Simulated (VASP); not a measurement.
**AlN: single point with PBE**

AlN, a slab with vacuum:

```
Al N
1.0
     3.08200    0.00000    0.00000
    -1.54100    2.66909    0.00000
     0.00000    0.00000   28.00000
Al N
1 1
Direct
  0.33333 0.66667 0.50255
  0.66667 0.33333 0.49745
```

```
Program                : VASP 6.6.1
Task                   : single point
Functional             : PBE
Potentials or basis    : VASP PAW PBE potentials, release 64 (Al, N)
Cutoff                 : 520 eV
k mesh                 : 9 × 9 × 1
Occupations            : gaussian, width 0.02 eV
Spin                   : no spin polarisation
Dipole correction      : yes
Further INCAR settings : ALGO = Normal; EDIFF = 1e-06; NBANDS = 11; NELMDL = -8
```

The largest force is 0.788 eV/Å and the band gap on the k mesh is 2.82 eV (least direct gap 3.43 eV).

Forces in eV/Å, atoms in the order of the input:
```
Al   0.000  0.000 -0.788
N    0.000  0.000  0.788
```

Levels at points of the mesh, in eV from the valence-band top:
```csv
k point,band 1,band 2,band 3,band 4,band 5,band 6,band 7,band 8
"(0.00, 0.00, 0.00)",-13.78,-2.38,-0.61,-0.61,2.82,4.78,5.14,5.66
```

It took 71 s on 1 thread of Intel(R) Xeon(R) Platinum 8375C CPU @ 2.90GHz (Ice Lake), with other jobs on the host, peak memory 0.33 GiB.
